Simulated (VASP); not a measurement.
Ti6Ge, 7 atoms in the cell. Symmetry: P-62m, No. 189, hexagonal system. The conventional cell has a = 5.386 Å, b = 5.386 Å, c = 4.741 Å, α = 90.00°, β = 90.00°, γ = 120.00°. Within 3.4 Å of Ti (site symmetry m2m) lie 10 Ti at 2.59 to 3.30 Å and 2 Ge at 2.60 to 2.78 Å. Within 3.4 Å of Ti (site symmetry m2m) lie 12 Ti at 2.59 to 3.30 Å and 2 Ge at 2.94 Å. Ge (site symmetry -62m) has 12 Ti at 2.60 to 2.94 Å within 3.4 Å. 

* Program: VASP 6.6.1
* Task: single point
* Functional: PBE
* Potentials or basis: VASP PAW PBE potentials, release 64 (Ti_sv, Ge_d)
* Cutoff: 620 eV
* k mesh: 6 × 6 × 6
* Occupations: gaussian, width 0.2 eV
* Spin: no spin polarisation
* Dipole correction: no
* Second try: not_converged
* Further INCAR settings: ALGO = All; EDIFF = 1e-06; NBANDS = 52

Potentials or basis: VASP PAW PBE potentials, release 64 (Ti_sv, Ge_d).

The run is started by

```bash
$ cat potpaw_PBE.64/Ti_sv/POTCAR potpaw_PBE.64/Ge_d/POTCAR > POTCAR
$ mpirun -np 4 vasp_std > vasp.out
```

Hardware: 4 MPI ranks on Intel(R) Xeon(R) 6975P-C (Granite Rapids), on a shared host.

Question: How long does it take, and how much memory?

Answer: Wall time 2.3 min on 4 MPI ranks on Intel(R) Xeon(R) 6975P-C (Granite Rapids), on a shared host, peak memory 0.57 GiB a rank. Counts: scf iterations 50, k points 28.
